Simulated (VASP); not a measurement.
# Rb3Be4Si4O14 (a cell with a defect) in VASP: notebook

Runs on Rb3Be4Si4O14 (a cell with a defect). Level: PBEsol. Tasks: single point.

All numbers are computed with VASP 6.6.1; they aren't measurements. Logs are shortened: lines on timing, memory, paths and dates and some standing lists are left out, and cuts for length are marked.

### Step 1. The cell of the first run

The cell holds a defect, 25 atoms: a = 5.304 Å, b = 8.608 Å, c = 9.194 Å, α = 90.00°, β = 90.00°, γ = 90.00°.

### Step 2. Single point, PBEsol

INCAR

```
  ALGO = Normal
  EDIFF = 1E-7
  ENCUT = 520
  GGA = PS
  ISIF = 2
  ISMEAR = -1
  LASPH = T
  LCHARG = F
  LREAL = Auto
  LWAVE = F
  NBANDS = 86
  NELECT = 136.0
  NELM = 80
  PREC = Accurate
  SIGMA = 0.05
```

KPOINTS

```
k-points
0
Gamma
  2 1 1
```

POSCAR

```
Rb3Be4Si4O14
1.0
    5.3039250000      0.0000000000      0.0000000000
    0.0000000000      8.6078830000      0.0000000000
    0.0000000000      0.0000000000      9.1941650000
Rb Be Si O
3 4 4 14
Direct
    0.4804743657     -0.0170425179      0.4672637483
    0.0068816961      0.0424494617     -0.0521852719
    0.5400528854      0.5600680214      0.5395269717
    0.5062100237      0.2004790260      0.7998877549
    0.9878721890      0.7334323666      0.3291326619
   -0.0085031368      0.2323567827      0.2765993432
    0.5102636255      0.7439111336      0.8365523133
    1.0125331712      0.7976525703      0.6522071335
   -0.0115951866      0.1715404357      0.6183922085
    0.4994037435      0.2961239134      0.1288208336
    0.4859608686      0.6693051009      0.1528904474
    0.2700264427      0.7452471183      0.7340960272
    0.0018853962      0.1936480782      0.4518953053
    0.2424808043      0.7097447770      0.2583812668
    0.7035544432      0.2309162427      0.2475591856
    0.7183548033      0.2251889344      0.6881538454
    0.0207582121     -0.0133830815      0.6444739680
    0.7474464665      0.7478377668      0.7393819885
    0.9685468780      0.7365225573      0.4965649409
    0.5168813662      0.4903412372      0.1008248166
    0.5257992901      0.2075887881      0.9723993424
    0.2277558600      0.2338786436      0.1935466679
    0.2451580669      0.2247358613      0.7002919787
    0.4694447980      0.7607445408      0.9970997910
    0.7218239323      0.7156928132      0.2518445123
```

Potentials or basis: VASP PAW PBE potentials, release 64 (Rb_sv, Be, Si, O).

Command:

```
$ cat potpaw_PBE.64/Rb_sv/POTCAR potpaw_PBE.64/Be/POTCAR potpaw_PBE.64/Si/POTCAR potpaw_PBE.64/O/POTCAR > POTCAR
$ mpirun -np 1 vasp_std > vasp.out
```

OUTCAR:

```text
EDIFF = 1E-7
   ENCUT = 520
   GGA = PS
   ISIF = 2
   ISMEAR = -1
   LASPH = T
   LREAL = Auto
   NELECT = 136.0
   NELM = 80
   PREC = Accurate

 ion  position               nearest neighbor table
   1  0.480  0.983  0.467-  17 2.93  13 3.12  15 3.17  16 3.17  23 3.24  14 3.29  25 3.29  17 3.30
                            13 3.31  19 3.36   9 3.37  12 3.38   8 3.41   9 3.44  19 3.46  18 3.52
   2  0.007  0.042  0.948-  17 2.83  21 2.93  22 3.03  23 3.04  21 3.11   9 3.23  16 3.24   4 3.27
                             4 3.28   6 3.44   8 3.44  18 3.46  24 3.48  12 3.51  15 3.58  24 3.77
   3  0.540  0.560  0.540-  18 2.68  19 2.76  12 2.79  25 3.12   7 3.16  14 3.29  16 3.33   8 3.40
                             5 3.41  19 3.41  23 3.60   8 3.62  11 3.69   1 3.71   5 3.81   4 3.92
   4  0.506  0.200  0.800-  16 1.54  21 1.59  23 1.67   2 3.27   2 3.28   1 3.59   3 3.92
   5  0.988  0.733  0.329-  14 1.51  19 1.54  25 1.59   3 3.41   1 3.61   1 3.67   3 3.81
   6  0.991  0.232  0.277-  22 1.47  15 1.55  13 1.65   2 3.44   1 3.80   1 3.88
   7  0.510  0.744  0.837-  24 1.50  18 1.54  12 1.58   3 3.16   2 3.82   2 3.84   1 3.97
   8  0.013  0.798  0.652-  19 1.54  12 1.62  17 1.63  18 1.67   3 3.40   1 3.41   2 3.44   3 3.62
                             1 3.66
   9  0.988  0.172  0.618-  13 1.54  17 1.62  23 1.62  16 1.64   2 3.23   1 3.37   1 3.44   3 4.17

  10  0.499  0.296  0.129-  21 1.63  15 1.64  22 1.65  20 1.69   2 3.79   2 3.84   1 4.12   3 4.41

  11  0.486  0.669  0.153-  25 1.60  20 1.62  24 1.64  14 1.65   3 3.69   1 3.96
  12  0.270  0.745  0.734-   7 1.58   8 1.62   3 2.79   1 3.38   2 3.51
  13  0.002  0.194  0.452-   9 1.54   6 1.65   1 3.12   1 3.31
  14  0.242  0.710  0.258-   5 1.51  11 1.65   1 3.29   3 3.29
  15  0.704  0.231  0.248-   6 1.55  10 1.64   1 3.17   2 3.58
  16  0.718  0.225  0.688-   4 1.54   9 1.64   1 3.17   2 3.24   3 3.33
  17  0.021  0.987  0.644-   9 1.62   8 1.63   2 2.83   1 2.93   1 3.30
  18  0.747  0.748  0.739-   7 1.54   8 1.67   3 2.68   2 3.46   1 3.52
  19  0.969  0.737  0.497-   8 1.54   5 1.54   3 2.76   1 3.36   3 3.41   1 3.46
  20  0.517  0.490  0.101-  11 1.62  10 1.69
  21  0.526  0.208  0.972-   4 1.59  10 1.63   2 2.93   2 3.11
  22  0.228  0.234  0.194-   6 1.47  10 1.65   2 3.03   1 3.58
  23  0.245  0.225  0.700-   9 1.62   4 1.67   2 3.04   1 3.24   3 3.60
  24  0.469  0.761  0.997-   7 1.50  11 1.64   2 3.48   2 3.77
  25  0.722  0.716  0.252-   5 1.59  11 1.60   3 3.12   1 3.29

  LATTYP: Found a simple orthorhombic cell.
 ALAT       =     5.3039250000
 B/A-ratio  =     1.6229269833
 C/A-ratio  =     1.7334643684

  Lattice vectors:

 A1 = (   5.3039250000,   0.0000000000,   0.0000000000)
 A2 = (   0.0000000000,   8.6078830000,   0.0000000000)
 A3 = (   0.0000000000,   0.0000000000,   9.1941650000)

Analysis of symmetry for initial positions (statically):
=====================================================================
 Subroutine PRICEL returns:
 Original cell was already a primitive cell.

[... 165 lines left out ...]
  volume/ion in A,a.u.               =      16.79       113.31
  Fermi-wavevector in a.u.,A,eV,Ry     =   1.124396  2.124800 17.201375  1.264265
  Thomas-Fermi vector in A             =   2.261067
   LORBIT       =      0    0 simple, 1 ext, 2 COOP (PROOUT), +10 PAW based schemes
   GGA     = PS    functional components
   LHFCALC =     F    Hartree Fock is set to
   AEXX    =    0.0000 exact exchange contribution
   IVDW    =     0    specifies the selected vdW correction
   LEPSILON=     F    determine dielectric tensor
   LRPA    =     F    only Hartree local field effects (RPA)
 non-spin polarized calculation
  energy-cutoff  :      520.00
  volume of cell :      419.76
 maximum number of plane-waves:     11332
 NGX is ok and might be reduce to    40

 number of electron     136.0000024 magnetization

 Free energy of the ion-electron system (eV)
  ---------------------------------------------------
  ext. energy  EPLUGINS =         0.00000000
  ---------------------------------------------------
  free energy    TOTEN  =      -176.39885295 eV

  energy without entropy =     -176.39885295  energy(sigma->0) =     -176.39885295

 E-fermi :   1.2060     XC(G=0):  -8.1333

 val. band max:        0.0196007154   @ k =   0.0000   0.0000   0.0000
 cond. band min:       3.5883202334   @ k =   0.0000   0.0000   0.0000
 fundamental gap:      3.5687195179
 Fermi energy:         1.2060486412

 k-point     1 :       0.0000    0.0000    0.0000
  band No.  band energies     occupation
      1     -25.3591      2.00000
      2     -25.2850      2.00000
      3     -25.1152      2.00000
      4     -19.4388      2.00000
      5     -18.8529      2.00000
      6     -18.5005      2.00000
[... 72 lines left out ...]
     79       7.4677      0.00000
     80       7.7129      0.00000

 k-point     2 :       0.5000    0.0000    0.0000
  band No.  band energies     occupation
      1     -25.3558      2.00000
      2     -25.2831      2.00000
      3     -25.1131      2.00000
      4     -19.4192      2.00000
      5     -18.8337      2.00000
      6     -18.4259      2.00000
[... 72 lines left out ...]
     79       7.5563      0.00000
     80       7.6359      0.00000
 [bands above 80 left out]

------------------------ aborting loop because EDIFF is reached ----------------------------------------

  FORCE on cell =-STRESS in cart. coord.  units (eV):
  Direction    XX          YY          ZZ          XY          YZ          ZX
  --------------------------------------------------------------------------------------
  -------------------------------------------------------------------------------------
  Total       -1.7750537      5.5189963      3.7265590      1.5283574      3.4670334      0.6118259
  in kB       -6.7751053     21.0651552     14.2236993      5.8335038     13.2331303      2.3352449
  external PRESSURE =       9.5045831 kB  Pullay stress =       0.0000000 kB

 VOLUME and BASIS-vectors are now :
 -----------------------------------------------------------------------------
  energy-cutoff  :      520.00
  volume of cell :      419.76
      direct lattice vectors                 reciprocal lattice vectors
     5.303925000  0.000000000  0.000000000     0.188539619  0.000000000  0.000000000
     0.000000000  8.607883000  0.000000000     0.000000000  0.116172583  0.000000000
     0.000000000  0.000000000  9.194165000     0.000000000  0.000000000  0.108764635

 POSITION                                       TOTAL-FORCE (eV/Angst)
 -----------------------------------------------------------------------------------
      2.54840      8.46118      4.29610         0.193416      0.347368     -0.353965
      0.03650      0.36540      8.71436         0.114511     -0.166265      0.620934
      2.86440      4.82100      4.96050        -0.284053     -0.735474     -0.354638
      2.68490      1.72570      7.35430        -1.154036      1.720060     -0.547508
      5.23960      6.31330      3.02610        -0.786430     -1.010931     -0.760446
      5.25883      2.00010      2.54310        -1.059633     -0.308043      2.254672
[... 17 lines left out ...]
      2.48990      6.54840      9.16750         0.174195      0.262110      0.563986
      3.82850      6.16060      2.31550         1.689067      0.601277      0.933032
 -----------------------------------------------------------------------------------
    total drift:                               -0.002265      0.007391     -0.001013

  FREE ENERGIE OF THE ION-ELECTRON SYSTEM (eV)
  ---------------------------------------------------
  free  energy   TOTEN  =      -176.3988529507 eV

  energy  without entropy=     -176.3988529506  energy(sigma->0) =     -176.39885295
```

stdout:

```text
POSCAR found type information on POSCAR RbBeSiO
 POSCAR found :  4 types and      25 ions
 scaLAPACK will be used
 -----------------------------------------------------------------------------
|                                                                             |
|                                                                             |
|     You enforced a specific xc type in the INCAR file but a different       |
|     I HOPE YOU KNOW WHAT YOU ARE DOING!                                     |
|                                                                             |
 -----------------------------------------------------------------------------

 LDA part: xc-table for (Slater+PW92), standard interpolation
 POSCAR, INCAR and KPOINTS ok, starting setup
 FFT: planning ... GRIDC
 FFT: planning ... GRID_SOFT
 FFT: planning ... GRID
 WAVECAR not read
 entering main loop
 the old and the new charge density differ
 old charge density:   135.00000 new  136.00000
    0.346E+01
```

Wall time 11 min (1 thread of AMD EPYC 7R13 (Zen 3), shared host); peak memory 0.39 GiB.

What came out:

| Property | Result |
| --- | --- |
| Free energy | -176.3989 eV |
| Largest force | 4.009 eV/Å |

Forces on the atoms (eV/Å):
```
Rb   0.193  0.347 -0.354
Rb   0.115 -0.166  0.621
Rb  -0.284 -0.735 -0.355
Be  -1.154  1.720 -0.548
Be  -0.786 -1.011 -0.760
Be  -1.060 -0.308  2.255
Be  -0.410  0.318 -0.631
Si  -0.948  0.250  3.888
Si   0.506  0.526  1.846
Si  -0.570 -0.137  0.128
Si  -0.757  1.264 -0.416
O   -0.412 -0.011 -0.381
O    0.389  0.830 -3.143
O    0.242 -0.152 -0.393
O    0.428  0.656 -1.205
O    0.782 -0.428  0.476
O   -0.520 -1.629  0.307
O    1.174  0.454  0.315
O    0.296 -0.980 -3.000
O   -0.404 -2.736  0.556
O    0.183 -0.116 -1.606
O    0.326  0.711 -0.730
O    0.809  0.468  1.632
O    0.174  0.262  0.564
O    1.689  0.601  0.933
```

Levels at points of the mesh, in eV from the Fermi level:
```
           k point  band 64  band 65  band 66  band 67  band 68  band 69  band 70  band 71  band 72  band 73
(0.00, 0.00, 0.00)    -1.83    -1.73    -1.55    -1.23    -1.19     2.38     3.93     4.39     4.67     4.98
(0.50, 0.00, 0.00)    -2.21    -1.96    -1.92    -1.83    -1.71     3.87     4.05     4.60     4.80     5.31
```

Caveat: the k points lie up to 0.73 Å⁻¹ apart; the cell carries a net charge on a neutralising background, which shifts energy and pressure; the cell is charged against a uniform background, so pressure and absolute levels hang on convention; the PAW data sets were made with another functional, which shifts forces and pressure a little.

[end of part 1 of 2]
